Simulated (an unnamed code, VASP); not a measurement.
## Two plane-wave programs on W

File INCAR:

```
PREC     = Accurate       # precision mode
ENCUT    = 520            # plane-wave cutoff, eV
EDIFF    = 1E-6           # SCF threshold, eV
ISMEAR   = 0              # smearing method
SIGMA    = 0.01           # smearing width, eV
LREAL    = F              # projectors in reciprocal space
LASPH    = T              # aspherical terms in the spheres
NELM     = 100            # most SCF steps
ALGO     = Normal         # electronic algorithm
ISIF     = 2              # what is computed and relaxed
LWAVE    = F              # write WAVECAR
LCHARG   = T              # write CHGCAR
GGA      = CA             # functional
LELF     = T              # ELF
LVHAR    = T            
NBANDS   = 13             # bands
```

Contents of KPOINTS:

```
regular mesh
0
Gamma
  14 14 14
```

The input POSCAR:

```
W
1.0
   -1.5676867250      1.5676867250      1.5676867250
    1.5676867250     -1.5676867250      1.5676867250
    1.5676867250      1.5676867250     -1.5676867250
W
1
Direct
    0.0000000000      0.0000000000      0.0000000000
```

Input for the unnamed code:

```yaml
crystal:
  lattice:
    - [-1.567686725, 1.567686725, 1.567686725]
    - [1.567686725, -1.567686725, 1.567686725]
    - [1.567686725, 1.567686725, -1.567686725]
  atoms:
    - { symbol: W, position: [0.0, 0.0, 0.0] }
hamiltonian:
  xc: lda
  pseudopotentials:
    kind: paw
    paw:
      W: "pseudopotentials/W.paw"
basis:
  ecutwfc: 420
  fft_grid_basis: typed
kpoints:
  mp_grid: { grid: [14, 14, 14], shift: [0, 0, 0] }
magnetization:
  spin_polarized: false
scf:
  occupations: { method: gaussian, width: 0.01 }
  lower_state_search: "off"
output:
  stress: true
  write_density: true
  write_potential: true
  elf: true
  volumetric_format: npy
```

Alike in both runs: task single point; functional LDA; k mesh 14 × 14 × 14; occupations gaussian, width 0.01 eV; no spin polarisation.

```csv
,VASP,unnamed code
version,VASP 6.6.1,unnamed code
potentials or method,"VASP PAW LDA potentials, release 64 (W_sv), cutoff 520 eV","plane waves (420 eV) with PAW, scalar-relativistic"
valence electrons in the cell,14,14
```

```csv
,VASP,unnamed code,unnamed code less VASP
pressure (GPa),1.8,-0.1,-1.91
```

LDA's correlation is that of Perdew and Zunger in VASP and of Perdew and Wang (1992) in the unnamed code.

Neither program's run includes spin-orbit coupling.

Run times:

|  | unnamed code | VASP |
| --- | --- | --- |
| wall time | 0.74 s | not given |
| run on | 2 threads | 1 core |
| processor | Arm Neoverse V2 | AMD EPYC 9R45 (Zen 5) |
| launch command | `dft run input.yaml --threads 2 --pin off --max-ram 5120MiB --backend cpu --events-out ev --progress --plain --runs-dir out` | `mpirun -np 1 vasp_std > vasp.out` |

Each run was timed once on a shared host, so it is rough. A run may also have computed things that aren't shown. The unnamed code was a development build.
